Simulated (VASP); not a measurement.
InAs:

```
In As
1.0
     0.00000    3.05459    3.00694
     3.05459    0.00000    3.00694
     3.05459    3.05459    0.00000
In As
1 1
Direct
  0.00000 0.00000 0.00000
  0.25000 0.25000 0.25000
```

This cell differs from its parent crystal: uniaxial z strain -1.6%.

Base run:

| Property | Result |
| --- | --- |
| Program | VASP 6.6.1 |
| Functional | r2SCAN |
| Potentials or basis | VASP PAW PBE potentials, release 64 (In_d, As) |
| Cutoff | 550 eV |
| k mesh | 8 × 8 × 8 |
| Occupations | fermi-dirac, width 0.02 eV |
| Spin | no spin polarisation |

Its results: band gap on the k mesh 0.11 eV; pressure 0.9 GPa.

**Question.** The run is repeated on the same cell with these changes: functional from r2SCAN to PBE; cutoff from 550 eV to 500 eV. What comes out?

**Answer.** Band gap on the k mesh 0.07 eV; pressure 3.0 GPa.

Caveats: semilocal functionals underestimate gaps, and a narrow one can read as zero; spin-orbit coupling is left out, which moves the levels of the heavy elements; the PAW data sets were made with another functional, which shifts forces and pressure a little (at least some runs); the cell stands under pressure (at least some runs).

Wall time of the runs with 2 atoms in the input: PBE single point, 54 s; r2SCAN single point, 6.6 min. They ran on one MPI rank of Intel Xeon 8259CL. Launch command: `mpirun -np 1 vasp_std > vasp.out`. Each time covers all that its run computed. The hosts were shared, so the times are rough.
